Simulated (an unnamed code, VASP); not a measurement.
# One calculation of Al4SbP3, two programs

```
P Al Sb
1.0
     3.99700    0.00000    0.00000
     0.00000    3.99700    0.00000
     0.00000    0.00000   11.28279
P Al Sb
3 4 1
Direct
  0.00000 0.00000 0.23502
  0.50000 0.50000 0.00000
  0.00000 0.00000 0.76498
  0.00000 0.50000 0.11737
  0.50000 0.00000 0.88263
  0.00000 0.50000 0.64704
  0.50000 0.00000 0.35296
  0.50000 0.50000 0.50000
```

Alike in both runs: task single point; functional HSE06; k mesh 4 × 4 × 2; no spin polarisation.

|  | VASP | unnamed code |
| --- | --- | --- |
| version | VASP 6.6.1 | unnamed code |
| potentials or method | VASP PAW PBE potentials, release 64 (P, Al, Sb) | plane waves, PAW |
| plane-wave cutoff (eV) | 520 | 420 |
| occupations | gaussian, width 0.01 eV | fixed |
| valence electrons in the cell | 32 | 42 |

|  | VASP | unnamed code | unnamed code less VASP |
| --- | --- | --- | --- |
| gap on the k mesh at the Fermi level (eV) | 1.33 | 1.30 | -0.037 |
| pressure (GPa) | -0.4 | -0.1 | +0.29 |
| rms of the force components (eV/Å) | 0.016 | 0.006 | -0.0107 |

VASP's potentials hold 32 valence electrons a cell and the unnamed code's 42, so a difference there can come from the potentials and not from the codes. The unnamed code's warnings: stress exchange threshold loose, stress scf threshold loose.

Neither program's run includes spin-orbit coupling.

Time and hardware:

- unnamed code: 71 s of wall time on 4 threads of an Arm Neoverse V1, started by `dft run input.yaml --threads 4 --pin off --max-ram 6451MiB --backend cpu --events-out ev --progress --plain --runs-dir out`.

Each time is that of a single run on a shared host, so it is rough. A run may also have computed things that aren't shown. The unnamed code was a development build. These times show the scale of the cost.
